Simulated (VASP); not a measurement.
YFeC4N4, 10 atoms in the cell. The structure is cubic, space group P-43m (No. 215). The conventional cell has a = 6.127 Å, b = 6.127 Å, c = 6.127 Å, α = 90.00°, β = 90.00°, γ = 90.00°. Within 2.8 Å of Y (site symmetry -43m) lie 4 C at 2.11 Å. Within 2.7 Å of Fe (site symmetry -43m) lie 4 N at 2.03 Å. Within 1.6 Å of C (site symmetry 3m) lie 1 N at 1.17 Å. Within 1.6 Å of N (site symmetry 3m) lie 1 C at 1.17 Å. 

* Program: VASP 6.6.1
* Task: single point
* Functional: PBE
* Potentials or basis: VASP PAW PBE potentials, release 64 (Y_sv, Fe, C, N)
* Cutoff: 520 eV
* k mesh: 4 × 4 × 4
* Occupations: gaussian, width 0.1 eV
* Spin: collinear spin, ferromagnetic start
* Starting moments: [0.0, 4.0, 0.0, 0.0, 0.0, 0.0, 0.0, 0.0, 0.0, 0.0] μB
* Dipole correction: no
* Further INCAR settings: ALGO = Normal; EDIFF = 1e-06; NBANDS = 42

Potentials or basis: VASP PAW PBE potentials, release 64 (Y_sv, Fe, C, N).

The run is started by

```sh
$ cat potpaw_PBE.64/Y_sv/POTCAR potpaw_PBE.64/Fe/POTCAR potpaw_PBE.64/C/POTCAR potpaw_PBE.64/N/POTCAR > POTCAR
$ mpirun -np 1 vasp_std > vasp.out
```

Hardware: 1 thread of Intel(R) Xeon(R) Processor (Emerald Rapids), on a shared host.

Question: Estimate the wall time of this run.

Answer: Wall time 11 min on 1 thread of Intel(R) Xeon(R) Processor (Emerald Rapids), with other jobs on the host, peak memory 0.51 GiB. Counts: scf iterations 27, k points 10.
